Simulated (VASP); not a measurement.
# Cl (I4/mmm) in VASP: further runs, part 2 of 2

VASP 6.6.1. The steps go on from the part before.

## (3) Single point, PBEsol

This run uses another cell than the first one, of 29.60 Å³/atom.

File INCAR:

```
PREC = Accurate ; ENCUT = 500
EDIFF = 1E-6 ; ISMEAR = 0
SIGMA = 0.1 ; LREAL = False
LASPH = True ; NELM = 120
ALGO = Normal ; ISIF = 2
LWAVE = False ; LCHARG = False
GGA = PS ; NBANDS = 10
GGA_COMPAT = False
```

File KPOINTS:

```
Automatic mesh
0
Gamma
  8 8 8
```

File POSCAR:

```
Cl
1.0
   -1.6942895205      1.6942895205      2.5776143402
    1.6942895205     -1.6942895205      2.5776143402
    1.6942895205      1.6942895205     -2.5776143402
Cl
1
Direct
    0.0000000000      0.0000000000      0.0000000000
```

Potentials or basis: VASP PAW PBE potentials, release 64 (Cl).

Started as:

```console
$ cat potpaw_PBE.64/Cl/POTCAR > POTCAR
$ mpirun -np 1 vasp_std > vasp.out
```

OUTCAR:

```text
PREC = Accurate
   ENCUT = 500
   EDIFF = 1E-6
   ISMEAR = 0
   LREAL = False
   LASPH = True
   NELM = 120
   ISIF = 2
   GGA = PS

 ion  position               nearest neighbor table
   1  0.000  0.000  0.000-

  LATTYP: Found a body centered tetragonal cell.
 ALAT       =     3.3885790410
 C/A-ratio  =     1.5213541187

  Lattice vectors:

 A1 = (  -1.6942895205,   1.6942895205,   2.5776143402)
 A2 = (   1.6942895205,  -1.6942895205,   2.5776143402)
 A3 = (   1.6942895205,   1.6942895205,  -2.5776143402)

Analysis of symmetry for initial positions (statically):
=====================================================================
 Subroutine PRICEL returns:
 Original cell was already a primitive cell.

 Routine SETGRP: Setting up the symmetry group for a
 body centered tetragonal supercell.

 Subroutine GETGRP returns: Found 16 space group operations
 (whereof 16 operations were pure point group operations)
 out of a pool of 16 trial point group operations.

The static configuration has the point symmetry D_4h.

Analysis of symmetry for dynamics (positions and initial velocities):
=====================================================================
 Subroutine PRICEL returns:
 Original cell was already a primitive cell.

 Routine SETGRP: Setting up the symmetry group for a
 body centered tetragonal supercell.

 Subroutine GETGRP returns: Found 16 space group operations
 (whereof 16 operations were pure point group operations)
 out of a pool of 16 trial point group operations.

The dynamic configuration has the point symmetry D_4h.

 Subroutine INISYM returns: Found 16 space group operations
 (whereof 16 operations are pure point group operations),
 and found     1 'primitive' translations

----------------------------------------------------------------------------------------

                                     Primitive cell

  volume of cell :      29.5974

  direct lattice vectors                    reciprocal lattice vectors
    -1.694289520  1.694289520  2.577614340     0.000000000  0.295108949  0.193977816
     1.694289520 -1.694289520  2.577614340     0.295108949  0.000000000  0.193977816
     1.694289520  1.694289520 -2.577614340     0.295108949  0.295108949  0.000000000

  length of vectors
     3.519279705  3.519279705  3.519279705     0.353152495  0.353152495  0.417347078

  position of ions in fractional coordinates (direct lattice)
     0.000000000  0.000000000  0.000000000

  ion indices of the primitive-cell ions
   primitive index   ion index
                 1           1

----------------------------------------------------------------------------------------

 KPOINTS: Automatic mesh

Automatic generation of k-mesh.
 Grid dimensions read from file:
 generate k-points for:    8    8    8

 Generating k-lattice:

  Cartesian coordinates                     Fractional coordinates (reciprocal lattice)
     0.000000000  0.036888619  0.024247227     0.125000000  0.000000000 -0.000000000
     0.036888619  0.000000000  0.024247227     0.000000000  0.125000000 -0.000000000
     0.036888619  0.036888619  0.000000000     0.000000000  0.000000000  0.125000000

  Length of vectors
     0.044144062  0.044144062  0.052168385

  Shift w.r.t. Gamma in fractional coordinates (k-lattice)
     0.000000000  0.000000000  0.000000000

 Subroutine IBZKPT returns following result:
 ===========================================

 Found     59 irreducible k-points:

 Following reciprocal coordinates:
            Coordinates               Weight
  0.000000  0.000000  0.000000      1.000000
  0.125000  0.000000  0.000000      8.000000
  0.250000  0.000000  0.000000      8.000000
  0.375000  0.000000  0.000000      8.000000
  0.500000  0.000000  0.000000      4.000000
  0.125000  0.125000  0.000000      8.000000
[... 16 lines left out ...]
  0.250000  0.125000  0.125000     16.000000
  0.375000  0.125000  0.125000      8.000000
 [... further k-points ...]
   k-points           NKPTS =     59   k-points in BZ     NKDIM =     59   number of bands    NBANDS=     10
   number of dos      NEDOS =    301   number of ions     NIONS =      1
   total plane-waves  NPLWV =  21952
   dimension x,y,z NGX =    28 NGY =   28 NGZ =   28
   dimension x,y,z NGXF=    56 NGYF=   56 NGZF=   56
   ions per type =               1
   NGX,Y,Z   is equivalent  to a cutoff of  13.23, 13.23, 13.23 a.u.
   NGXF,Y,Z  is equivalent  to a cutoff of  26.45, 26.45, 26.45 a.u.
 SYSTEM =  unknown system
   PREC   = accura    normal or accurate (medium, high low for compatibility)
   ISTART =      0    job   : 0-new  1-cont  2-samecut
   ICHARG =      2    charge: 1-file 2-atom 10-const
   ISPIN  =      1    spin polarized calculation?
   LNONCOLLINEAR =      F non collinear calculations
   LSORBIT =      F    spin-orbit coupling
   LASPH  =      T    aspherical Exc in radial PAW
   ENCUT  =  500.0 eV  36.75 Ry    6.06 a.u.   6.42  6.42  6.42*2*pi/ulx,y,z
   NELM   =    120;   NELMIN=  2; NELMDL= -5     # of ELM steps
   EDIFF  = 0.1E-05   stopping-criterion for ELM
   LREAL  =      F    real-space projection
[... 7 lines left out ...]
   TEBEG  =    0.0;   TEEND  =   0.0 temperature during run
   PSTRESS=    0.0 pullay stress
   NELECT =       7.0000    total number of electrons
   NUPDOWN=      -1.0000    fix difference up-down
   EMIN   =  10.00;   EMAX   =-10.00  energy-range for DOS
   EFERMI =   0.00;   METHOD = LEGACY
   ISMEAR =     0;   SIGMA  =   0.10  broadening in eV -4-tet -1-fermi 0-gaus
   EFERMI_NEDOS =   21; number of points for ismear=-14 and -15
   IALGO  =     38    algorithm
   IMIX   =      4    mixing-type and parameters
     AMIX     =   0.40;   BMIX     =  1.00
     AMIX_MAG =   1.60;   BMIX_MAG =  1.00
  volume/ion in A,a.u.               =      29.60       199.73
  Fermi-wavevector in a.u.,A,eV,Ry     =   1.012410  1.913178 13.945620  1.024974
  Thomas-Fermi vector in A             =   2.145518
   LORBIT       =      0    0 simple, 1 ext, 2 COOP (PROOUT), +10 PAW based schemes
   GGA     = PS    functional components
   LHFCALC =     F    Hartree Fock is set to
   AEXX    =    0.0000 exact exchange contribution
   IVDW    =     0    specifies the selected vdW correction
   LEPSILON=     F    determine dielectric tensor
   LRPA    =     F    only Hartree local field effects (RPA)
 non-spin polarized calculation
 Gauss-broadening in eV      SIGMA  =   0.10
  energy-cutoff  :      500.00
  volume of cell :       29.60
 maximum number of plane-waves:       766
 NGX is ok and might be reduce to    28

 number of electron       7.0000000 magnetization

 Free energy of the ion-electron system (eV)
  ---------------------------------------------------
  ext. energy  EPLUGINS =         0.00000000
  ---------------------------------------------------
  free energy    TOTEN  =        -0.89345712 eV

  energy without entropy =       -0.87576277  energy(sigma->0) =       -0.88460994

 E-fermi :  -1.5415     XC(G=0):  -8.2193

 val. band max:       -1.5680584931   @ k =   0.5000   0.0000   0.0000
 cond. band min:      -1.5394343923   @ k =  -0.2500  -0.2500   0.2500
 fundamental gap:      0.0286241008
 Fermi energy:        -1.5414916704

 k-point     1 :       0.0000    0.0000    0.0000
  band No.  band energies     occupation
      1     -15.1921      2.00000
      2      -1.1231      0.00000
      3      -1.1102      0.00000
      4      -1.1102      0.00000
      5       6.4249      0.00000
      6      11.9602      0.00000
      7      12.6085      0.00000
      8      12.6085      0.00000
      9      14.6600      0.00000
     10      16.0621      0.00000

 k-point     2 :       0.1250    0.0000    0.0000
  band No.  band energies     occupation
      1     -15.0974      2.00000
      2      -1.6619      1.91137
      3      -1.1903      0.00000
      4      -1.1419      0.00000
      5       7.0372      0.00000
      6      11.7196      0.00000
      7      12.3885      0.00000
      8      12.8603      0.00000
      9      14.3931      0.00000
     10      15.5037      0.00000
[... 274 lines left out ...]
 k-point    24 :       0.3750    0.1250    0.1250
  band No.  band energies     occupation
      1     -14.3302      2.00000
      2      -3.7511      2.00000
      3      -2.3186      2.00000
      4      -1.7546      1.99742
      5       9.4149      0.00000
      6       9.6487      0.00000
      7      12.0747      0.00000
      8      13.1058      0.00000
      9      16.7153      0.00000
     10      18.3671      0.00000

 [... further k-points ...]

------------------------ aborting loop because EDIFF is reached ----------------------------------------

  FORCE on cell =-STRESS in cart. coord.  units (eV):
  Direction    XX          YY          ZZ          XY          YZ          ZX
  --------------------------------------------------------------------------------------
  -------------------------------------------------------------------------------------
  Total       -1.2223642     -1.2223642     -0.8290598      0.0000000      0.0000000      0.0000000
  in kB      -66.1695251    -66.1695251    -44.8790064      0.0000000      0.0000000      0.0000000
  external PRESSURE =     -59.0726856 kB  Pullay stress =       0.0000000 kB

 VOLUME and BASIS-vectors are now :
 -----------------------------------------------------------------------------
  energy-cutoff  :      500.00
  volume of cell :       29.60
      direct lattice vectors                 reciprocal lattice vectors
    -1.694289520  1.694289520  2.577614340     0.000000000  0.295108949  0.193977816
     1.694289520 -1.694289520  2.577614340     0.295108949  0.000000000  0.193977816
     1.694289520  1.694289520 -2.577614340     0.295108949  0.295108949  0.000000000

 POSITION                                       TOTAL-FORCE (eV/Angst)
 -----------------------------------------------------------------------------------
      0.00000      0.00000      0.00000         0.000000      0.000000     -0.000000
 -----------------------------------------------------------------------------------
    total drift:                               -0.000000     -0.000000      0.000000

  FREE ENERGIE OF THE ION-ELECTRON SYSTEM (eV)
  ---------------------------------------------------
  free  energy   TOTEN  =        -0.8934571215 eV

  energy  without entropy=       -0.8757627675  energy(sigma->0) =       -0.88460994
```

OSZICAR:

```text
N       E                     dE             d eps       ncg     rms          rms(c)
DAV:   1     0.215955472806E+02    0.21596E+02   -0.27470E+03  1180   0.501E+02
DAV:   2     0.102981987553E+00   -0.21493E+02   -0.21018E+02  1518   0.954E+01
DAV:   3    -0.898960764620E+00   -0.10019E+01   -0.96884E+00  1422   0.195E+01
DAV:   4    -0.903697089119E+00   -0.47363E-02   -0.47304E-02  1446   0.162E+00
DAV:   5    -0.903724717676E+00   -0.27629E-04   -0.27628E-04  1444   0.120E-01    0.175E+00
DAV:   6    -0.894403967715E+00    0.93207E-02   -0.16539E-02  1350   0.594E-01    0.113E+00
DAV:   7    -0.893354498718E+00    0.10495E-02   -0.75546E-03  1318   0.431E-01    0.456E-01
DAV:   8    -0.893456353240E+00   -0.10185E-03   -0.18645E-04  1360   0.797E-02    0.213E-02
DAV:   9    -0.893454435896E+00    0.19173E-05   -0.19830E-05  1426   0.225E-02    0.102E-02
DAV:  10    -0.893457262643E+00   -0.28267E-05   -0.24959E-06  1388   0.106E-02    0.990E-03
DAV:  11    -0.893457121540E+00    0.14110E-06   -0.19762E-07   862   0.284E-03
   1 F= -.89345712E+00 E0= -.88460994E+00  d E =-.176944E-01
```

It took 14 s on 1 thread of Intel Xeon 8481C, shared host; peak memory 0.15 GiB.

Results:

```yaml
Free_energy: -0.8935 eV
Pressure: -5.9 GPa
Band_gap_on_the_k_mesh: zero (an odd number of electrons rules out a gap without spin polarisation)
```

Caveat: the cell stands under tension; the PAW data sets were made with another functional, which shifts forces and pressure a little; an odd number of electrons without spin polarisation forces a metal; a magnetic or distorted state may lie lower.

The gap in the log of VASP goes by the Fermi energy; the results here count the filled bands.